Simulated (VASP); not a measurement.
Ta3Ru2, 10 atoms in the cell. The structure is monoclinic, space group Cm (No. 8). Conventional cell: a = 4.510 Å, b = 4.510 Å, c = 15.640 Å, α = 90.00°, β = 91.38°, γ = 90.00°. Within 3.7 Å of Ta (site symmetry m) lie 4 Ru at 2.78 Å and 10 Ta at 2.79 to 3.30 Å. Ta (site symmetry m) has 10 Ta at 2.49 to 3.30 Å and 4 Ru at 2.78 Å within 3.3 Å. Within 3.6 Å of Ta (site symmetry m) lie 8 Ru at 2.71 to 2.72 Å and 6 Ta at 3.05 to 3.19 Å. Within 3.6 Å of Ta (site symmetry m) lie 8 Ru at 2.72 Å and 6 Ta at 3.05 to 3.19 Å. Ta (site symmetry m) has 8 Ru at 2.71 to 2.72 Å and 6 Ta at 3.05 to 3.19 Å within 3.6 Å. Within 3.3 Å of Ta (site symmetry m) lie 12 Ta at 2.49 to 3.19 Å and 2 Ru at 3.26 to 3.29 Å. Ru (site symmetry m) has 9 Ta at 2.71 to 3.29 Å and 5 Ru at 3.03 to 3.19 Å within 3.6 Å. Within 3.6 Å of Ru (site symmetry m) lie 8 Ta at 2.72 Å and 6 Ru at 3.03 to 3.19 Å.  This cell differs from its parent crystal: the part above a cut slid along it.

| Quantity | Value |
| --- | --- |
| Program | VASP 6.6.1 |
| Task | single point |
| Functional | PBEsol |
| Potentials or basis | VASP PAW PBE potentials, release 64 (Ta_pv, Ru_pv) |
| Cutoff | 500 eV |
| k mesh | 12 × 12 × 3 |
| Occupations | gaussian, width 0.15 eV |
| Spin | no spin polarisation |
| Dipole correction | no |
| Further INCAR settings | ALGO = Normal; EDIFF = 1e-06; NBANDS = 72 |

Potentials or basis: VASP PAW PBE potentials, release 64 (Ta_pv, Ru_pv).

Command:

```sh
$ cat potpaw_PBE.64/Ta_pv/POTCAR potpaw_PBE.64/Ru_pv/POTCAR > POTCAR
$ mpirun -np 1 vasp_std > vasp.out
```

Hardware: 1 thread of Oxide Virtual Turin-like Processor (shared host).

Estimate the wall time of this run.

Wall time 57 min on 1 thread of Oxide Virtual Turin-like Processor (shared host), peak memory 0.87 GiB. Counts: scf iterations 25, k points 121.
